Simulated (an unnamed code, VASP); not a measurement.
**Two plane-wave programs on MoS2**

```
CELL_PARAMETERS angstrom
3.22746 0.00000 0.00000
-1.61373 2.79507 0.00000
0.00000 0.00000 6.31247
ATOMIC_POSITIONS crystal
Mo 0.00000 0.00000 0.50000
S 0.33333 0.66667 0.25532
S 0.66667 0.33333 0.74468
```

Alike in both runs: task relaxation of cell and atoms; functional PBEsol; k mesh 12 × 12 × 6; no spin polarisation.

```csv
,VASP,unnamed code
version,VASP 6.6.1,unnamed code
potentials or method,"VASP PAW PBE potentials, release 64 (Mo_sv, S), cutoff 600 eV","plane waves, PAW"
occupations,"fermi-dirac, width 0.1 eV",fermi-dirac
valence electrons in the cell,26,26
```

```csv
,VASP,unnamed code,unnamed code less VASP
relaxed volume (Å³/atom),17.52,17.43,-0.091
relaxed length of the cell vector where the two differ most in proportion (Å),6.138,6.105,-0.0335
```

VASP's potentials were made for PBE, not for PBEsol.
